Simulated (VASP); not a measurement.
# YRe3 (Pm-3m) in VASP: further runs

Runs on YRe3. Level: PBE. Tasks: single point.

All numbers are computed with VASP 6.6.1; they aren't measurements. Logs are shortened: lines on timing, memory, paths and dates and some standing lists are left out, and cuts for length are marked.

### Step 1. The cell of the first run

The structure is cubic, space group Pm-3m (No. 221). The conventional cell has a = 4.114 Å, b = 4.114 Å, c = 4.114 Å, α = 90.00°, β = 90.00°, γ = 90.00°. Y (site symmetry m-3m) has 12 Re at 2.91 Å within 3.8 Å. Re (site symmetry 4/mmm) has 4 Y at 2.91 Å and 8 Re at 2.91 Å within 3.8 Å.

### Step 2. Single point, PBE

INCAR reads:

```
PREC = Accurate ; ENCUT = 600
EDIFF = 1E-6 ; ISMEAR = 1
SIGMA = 0.001 ; LREAL = F
LASPH = T ; NELM = 120
ALGO = Normal ; ISIF = 2
LWAVE = F ; LCHARG = F
GGA = PE ; NBANDS = 24
GGA_COMPAT = F
```

KPOINTS reads:

```
Automatic mesh
0
Gamma
  8 8 8
```

POSCAR reads:

```
YRe3
1.0
    4.1143635288      0.0000000000      0.0000000000
    0.0000000000      4.1143635288      0.0000000000
    0.0000000000      0.0000000000      4.1143635288
Y Re
1 3
Direct
    0.0000000000      0.0000000000      0.0000000000
    0.0000000000      0.5000000000      0.5000000000
    0.5000000000      0.5000000000      0.0000000000
    0.5000000000      0.0000000000      0.5000000000
```

Potentials or basis: VASP PAW PBE potentials, release 64 (Y_sv, Re).

Started as:

```console
$ cat potpaw_PBE.64/Y_sv/POTCAR potpaw_PBE.64/Re/POTCAR > POTCAR
$ mpirun -np 1 vasp_std > vasp.out
```

OUTCAR:

```text
PREC = Accurate
   ENCUT = 600
   EDIFF = 1E-6
   ISMEAR = 1
   LREAL = F
   LASPH = T
   NELM = 120
   ISIF = 2
   GGA = PE

 ion  position               nearest neighbor table
   1  0.000  0.000  0.000-   2 2.91   3 2.91   4 2.91   2 2.91   4 2.91   2 2.91   3 2.91   2 2.91
                             3 2.91   4 2.91   4 2.91   3 2.91
   2  0.000  0.500  0.500-   1 2.91   3 2.91   4 2.91   1 2.91   3 2.91   1 2.91   4 2.91   1 2.91
                             3 2.91   4 2.91   3 2.91   4 2.91
   3  0.500  0.500  0.000-   1 2.91   2 2.91   4 2.91   2 2.91   4 2.91   1 2.91   4 2.91   4 2.91
                             1 2.91   2 2.91   2 2.91   1 2.91
   4  0.500  0.000  0.500-   1 2.91   2 2.91   3 2.91   1 2.91   3 2.91   2 2.91   3 2.91   3 2.91
                             1 2.91   2 2.91   1 2.91   2 2.91

  LATTYP: Found a simple cubic cell.
 ALAT       =     4.1143635288

  Lattice vectors:

 A1 = (   4.1143635288,   0.0000000000,   0.0000000000)
 A2 = (   0.0000000000,   4.1143635288,   0.0000000000)
 A3 = (   0.0000000000,   0.0000000000,   4.1143635288)

Analysis of symmetry for initial positions (statically):
=====================================================================
 Subroutine PRICEL returns:
 Original cell was already a primitive cell.

 Routine SETGRP: Setting up the symmetry group for a
 simple cubic supercell.

 Subroutine GETGRP returns: Found 48 space group operations
 (whereof 48 operations were pure point group operations)
 out of a pool of 48 trial point group operations.

The static configuration has the point symmetry O_h .

Analysis of symmetry for dynamics (positions and initial velocities):
=====================================================================
 Subroutine PRICEL returns:
 Original cell was already a primitive cell.

 Routine SETGRP: Setting up the symmetry group for a
 simple cubic supercell.

 Subroutine GETGRP returns: Found 48 space group operations
 (whereof 48 operations were pure point group operations)
 out of a pool of 48 trial point group operations.

The dynamic configuration has the point symmetry O_h .

 Subroutine INISYM returns: Found 48 space group operations
 (whereof 48 operations are pure point group operations),
 and found     1 'primitive' translations

----------------------------------------------------------------------------------------

                                     Primitive cell

  volume of cell :      69.6479

  direct lattice vectors                    reciprocal lattice vectors
     4.114363529  0.000000000  0.000000000     0.243050959  0.000000000  0.000000000
     0.000000000  4.114363529  0.000000000     0.000000000  0.243050959  0.000000000
     0.000000000  0.000000000  4.114363529     0.000000000  0.000000000  0.243050959

  length of vectors
     4.114363529  4.114363529  4.114363529     0.243050959  0.243050959  0.243050959

  position of ions in fractional coordinates (direct lattice)
     0.000000000  0.000000000  0.000000000
     0.000000000  0.500000000  0.500000000
     0.500000000  0.500000000  0.000000000
     0.500000000  0.000000000  0.500000000

  ion indices of the primitive-cell ions
   primitive index   ion index
                 1           1
                 2           2
                 3           3
                 4           4

----------------------------------------------------------------------------------------

 KPOINTS: Automatic mesh

Automatic generation of k-mesh.
 Grid dimensions read from file:
 generate k-points for:    8    8    8

 Generating k-lattice:

  Cartesian coordinates                     Fractional coordinates (reciprocal lattice)
     0.030381370  0.000000000  0.000000000     0.125000000  0.000000000  0.000000000
     0.000000000  0.030381370  0.000000000     0.000000000  0.125000000  0.000000000
     0.000000000  0.000000000  0.030381370     0.000000000  0.000000000  0.125000000

  Length of vectors
     0.030381370  0.030381370  0.030381370

  Shift w.r.t. Gamma in fractional coordinates (k-lattice)
     0.000000000  0.000000000  0.000000000

 Subroutine IBZKPT returns following result:
 ===========================================

 Found     35 irreducible k-points:

 Following reciprocal coordinates:
            Coordinates               Weight
  0.000000  0.000000  0.000000      1.000000
  0.125000  0.000000  0.000000      6.000000
  0.250000  0.000000  0.000000      6.000000
  0.375000  0.000000  0.000000      6.000000
  0.500000  0.000000  0.000000      3.000000
  0.125000  0.125000  0.000000     12.000000
[... 16 lines left out ...]
  0.375000  0.375000  0.125000     24.000000
  0.500000  0.375000  0.125000     24.000000
 [... further k-points ...]
   k-points           NKPTS =     35   k-points in BZ     NKDIM =     35   number of bands    NBANDS=     24
   number of dos      NEDOS =    301   number of ions     NIONS =      4
   total plane-waves  NPLWV =  46656
   dimension x,y,z NGX =    36 NGY =   36 NGZ =   36
   dimension x,y,z NGXF=    72 NGYF=   72 NGZF=   72
   ions per type =               1   3
   NGX,Y,Z   is equivalent  to a cutoff of  14.55, 14.55, 14.55 a.u.
   NGXF,Y,Z  is equivalent  to a cutoff of  29.09, 29.09, 29.09 a.u.
 SYSTEM =  unknown system
   PREC   = accura    normal or accurate (medium, high low for compatibility)
   ISTART =      0    job   : 0-new  1-cont  2-samecut
   ICHARG =      2    charge: 1-file 2-atom 10-const
   ISPIN  =      1    spin polarized calculation?
   LNONCOLLINEAR =      F non collinear calculations
   LSORBIT =      F    spin-orbit coupling
   LASPH  =      T    aspherical Exc in radial PAW
   ENCUT  =  600.0 eV  44.10 Ry    6.64 a.u.   8.22  8.22  8.22*2*pi/ulx,y,z
   NELM   =    120;   NELMIN=  2; NELMDL= -5     # of ELM steps
   EDIFF  = 0.1E-05   stopping-criterion for ELM
   LREAL  =      F    real-space projection
   EDIFFG = 0.1E-04   stopping-criterion for IOM
   NSW    =      0    number of steps for IOM
   IBRION =     -1    ionic relax: 0-MD 1-quasi-New 2-CG
   NFREE  =      0    steps in history (QN), initial steepest desc. (CG)
   ISIF   =      2    stress and relaxation
   ISYM   =      2    0-nonsym 1-usesym 2-fastsym
   POTIM  = 0.5000    time-step for ionic-motion
   TEBEG  =    0.0;   TEEND  =   0.0 temperature during run
   PSTRESS=    0.0 pullay stress
   NELECT =      32.0000    total number of electrons
   NUPDOWN=      -1.0000    fix difference up-down
   EMIN   =  10.00;   EMAX   =-10.00  energy-range for DOS
   EFERMI =   0.00;   METHOD = LEGACY
   ISMEAR =     1;   SIGMA  =   0.00  broadening in eV -4-tet -1-fermi 0-gaus
   EFERMI_NEDOS =   21; number of points for ismear=-14 and -15
   IALGO  =     38    algorithm
   IMIX   =      4    mixing-type and parameters
     AMIX     =   0.40;   BMIX     =  1.00
     AMIX_MAG =   1.60;   BMIX_MAG =  1.00
  volume/ion in A,a.u.               =      17.41       117.50
  Fermi-wavevector in a.u.,A,eV,Ry     =   1.263249  2.387194 21.712137  1.595797
  Thomas-Fermi vector in A             =   2.396615
   LORBIT       =      0    0 simple, 1 ext, 2 COOP (PROOUT), +10 PAW based schemes
   GGA     = PE    functional components
   LHFCALC =     F    Hartree Fock is set to
   AEXX    =    0.0000 exact exchange contribution
   IVDW    =     0    specifies the selected vdW correction
   LEPSILON=     F    determine dielectric tensor
   LRPA    =     F    only Hartree local field effects (RPA)
 non-spin polarized calculation
 Methfessel and Paxton  Order N= 1 SIGMA  =   0.00
  energy-cutoff  :      600.00
  volume of cell :       69.65
 maximum number of plane-waves:      2360
 NGX is ok and might be reduce to    36

 number of electron      31.9999999 magnetization

 Free energy of the ion-electron system (eV)
  ---------------------------------------------------
  ext. energy  EPLUGINS =         0.00000000
  ---------------------------------------------------
  free energy    TOTEN  =       -40.84600774 eV

  energy without entropy =      -40.84600636  energy(sigma->0) =      -40.84600728

 E-fermi :   6.0694     XC(G=0): -12.6344

 val. band max:        6.0399154594   @ k =   0.5000   0.3750   0.3750
 cond. band min:       6.0699929719   @ k =   0.2500   0.2500   0.0000
 fundamental gap:      0.0300775125
 Fermi energy:         6.0694003711

 k-point     1 :       0.0000    0.0000    0.0000
  band No.  band energies     occupation
      1     -34.4240      2.00000
      2     -14.6296      2.00000
      3     -14.6296      2.00000
      4     -14.6296      2.00000
      5      -1.9123      2.00000
      6       1.1746      2.00000
[... 16 lines left out ...]
     23       9.8744      0.00000
     24      12.3552      0.00000

 k-point     2 :       0.1250    0.0000    0.0000
  band No.  band energies     occupation
      1     -34.4223      2.00000
      2     -14.6604      2.00000
      3     -14.6348      2.00000
      4     -14.6348      2.00000
      5      -1.6936      2.00000
      6       1.2977      2.00000
[... 16 lines left out ...]
     23      10.7055      0.00000
     24      12.2055      0.00000

 k-point     3 :       0.2500    0.0000    0.0000
  band No.  band energies     occupation
      1     -34.4183      2.00000
      2     -14.7335      2.00000
      3     -14.6474      2.00000
      4     -14.6474      2.00000
      5      -1.0740      2.00000
      6       1.5464      2.00000
[... 16 lines left out ...]
     23      10.5491      0.00000
     24      11.7912      0.00000

 k-point     4 :       0.3750    0.0000    0.0000
  band No.  band energies     occupation
      1     -34.4143      2.00000
      2     -14.8050      2.00000
      3     -14.6599      2.00000
      4     -14.6599      2.00000
      5      -0.1842      2.00000
      6       1.6387      2.00000
[... 16 lines left out ...]
     23       9.8796      0.00000
     24      11.0908      0.00000

 k-point     5 :       0.5000    0.0000    0.0000
  band No.  band energies     occupation
      1     -34.4126      2.00000
      2     -14.8341      2.00000
      3     -14.6651      2.00000
      4     -14.6651      2.00000
      5       0.4659      2.00000
      6       1.4171      2.00000
[... 16 lines left out ...]
     23       9.8807      0.00000
     24      10.7123      0.00000

 k-point     6 :       0.1250    0.1250    0.0000
  band No.  band energies     occupation
      1     -34.4208      2.00000
      2     -14.6754      2.00000
      3     -14.6514      2.00000
      4     -14.6400      2.00000
      5      -1.4836      2.00000
      6       1.4633      2.00000
[... 16 lines left out ...]
     23      11.1645      0.00000
     24      11.8055      0.00000
[... 379 lines left out ...]
 k-point    21 :       0.3750    0.2500    0.1250
  band No.  band energies     occupation
      1     -34.4113      2.00000
      2     -14.7807      2.00000
      3     -14.7184      2.00000
      4     -14.6796      2.00000
      5       0.4725      2.00000
      6       2.1375      2.00000
[... 16 lines left out ...]
     23      10.5561      0.00000
     24      11.1318      0.00000

 k-point    22 :       0.5000    0.2500    0.1250
  band No.  band energies     occupation
      1     -34.4103      2.00000
      2     -14.7940      2.00000
      3     -14.7239      2.00000
      4     -14.6818      2.00000
      5       1.0147      2.00000
      6       1.8188      2.00000
[... 16 lines left out ...]
     23      10.7297      0.00000
     24      10.8389      0.00000

 k-point    23 :       0.3750    0.3750    0.1250
  band No.  band energies     occupation
      1     -34.4097      2.00000
      2     -14.7712      2.00000
      3     -14.7448      2.00000
      4     -14.6893      2.00000
      5       1.0020      2.00000
      6       2.2839      2.00000
[... 16 lines left out ...]
     23      10.5191      0.00000
     24      10.8438      0.00000

 k-point    24 :       0.5000    0.3750    0.1250
  band No.  band energies     occupation
      1     -34.4091      2.00000
      2     -14.7719      2.00000
      3     -14.7515      2.00000
      4     -14.6928      2.00000
      5       1.4302      2.00000
      6       1.9460      2.00000
[... 16 lines left out ...]
     23      10.6349      0.00000
     24      10.8384      0.00000

 [... further k-points ...]
[... 5 lines left out ...]
  --------------------------------------------------------------------------------------
  -------------------------------------------------------------------------------------
  Total       -0.1850390     -0.1850390     -0.1850390      0.0000000      0.0000000      0.0000000
  in kB       -4.2566305     -4.2566305     -4.2566305      0.0000000      0.0000000      0.0000000
  external PRESSURE =      -4.2566305 kB  Pullay stress =       0.0000000 kB

 VOLUME and BASIS-vectors are now :
 -----------------------------------------------------------------------------
  energy-cutoff  :      600.00
  volume of cell :       69.65
      direct lattice vectors                 reciprocal lattice vectors
     4.114363529  0.000000000  0.000000000     0.243050959  0.000000000  0.000000000
     0.000000000  4.114363529  0.000000000     0.000000000  0.243050959  0.000000000
     0.000000000  0.000000000  4.114363529     0.000000000  0.000000000  0.243050959

 POSITION                                       TOTAL-FORCE (eV/Angst)
 -----------------------------------------------------------------------------------
      0.00000      0.00000      0.00000         0.000000      0.000000      0.000000
      0.00000      2.05718      2.05718         0.000000      0.000000      0.000000
      2.05718      2.05718      0.00000         0.000000      0.000000      0.000000
      2.05718      0.00000      2.05718         0.000000      0.000000      0.000000
 -----------------------------------------------------------------------------------
    total drift:                                0.000000      0.000000      0.000000

  FREE ENERGIE OF THE ION-ELECTRON SYSTEM (eV)
  ---------------------------------------------------
  free  energy   TOTEN  =       -40.8460077402 eV

  energy  without entropy=      -40.8460063550  energy(sigma->0) =      -40.84600728
```

Wall time 46 s (1 thread of Intel Xeon 8481C, shared host); peak memory 0.27 GiB.

Results:

```yaml
Free_energy: -40.8460 eV
Pressure: -0.4 GPa
Band_gap_on_the_k_mesh: zero (bands 16 and 17 overlap by 2.04 eV)
```

Caveat: spin-orbit coupling is left out, which moves the levels of the heavy elements.

### Step 3. Single point, PBE (18.11 Å³/atom)

This run uses another cell than the first one, of 18.11 Å³/atom.

INCAR reads:

```
SYSTEM = YRe3
  ALGO = Normal
  EDIFF = 1E-6
  ENCUT = 600
  GGA = PE
  GGA_COMPAT = .False.
  ISIF = 2
  ISMEAR = 0
  LASPH = .True.
  LCHARG = .False.
  LREAL = .False.
  LWAVE = .False.
  NBANDS = 24
  NELM = 120
  PREC = Accurate
  SIGMA = 0.05
```

KPOINTS reads:

```
k-points
0
Gamma
  8 8 8
  0 0 0
```

POSCAR reads:

```
YRe3
1.0
    4.1685060999      0.0000000000      0.0000000000
    0.0000000000      4.1685060999      0.0000000000
    0.0000000000      0.0000000000      4.1685060999
Y Re
1 3
Direct
    0.0000000000      0.0000000000      0.0000000000
    0.0000000000      0.5000000000      0.5000000000
    0.5000000000      0.5000000000      0.0000000000
    0.5000000000      0.0000000000      0.5000000000
```

Potentials or basis: VASP PAW PBE potentials, release 64 (Y_sv, Re).

Started as:

```console
$ cat potpaw_PBE.64/Y_sv/POTCAR potpaw_PBE.64/Re/POTCAR > POTCAR
$ mpirun -np 1 vasp_std > vasp.out
```

Run time: 76 s. Hardware: 1 thread of Intel Xeon 8481C, shared host; peak memory 0.27 GiB.

The run converged. Its results:

- Free energy: -40.7741 eV
- Pressure: -7.9 GPa
- Band gap on the k mesh: zero (bands 16 and 17 overlap by 1.91 eV)

Levels at points of the mesh, in eV from the Fermi level:
```csv
k point,band 13,band 14,band 15,band 16,band 17,band 18,band 19,band 20
"(0.00, 0.00, 0.00)",-0.51,-0.51,1.65,1.65,2.98,3.24,3.24,3.24
"(0.50, 0.00, 0.00)",-1.67,-1.67,-0.61,-0.25,0.25,0.59,0.59,1.98
"(0.50, 0.50, 0.00)",-1.62,-1.53,-1.43,-0.30,-0.08,0.02,0.02,0.92
"(0.50, 0.50, 0.50)",-0.67,-0.67,0.06,0.06,0.10,1.61,1.61,1.61
```

Caveat: the cell stands under tension; spin-orbit coupling is left out, which moves the levels of the heavy elements.

The gap in the log of VASP goes by the Fermi energy; the results here count the filled bands.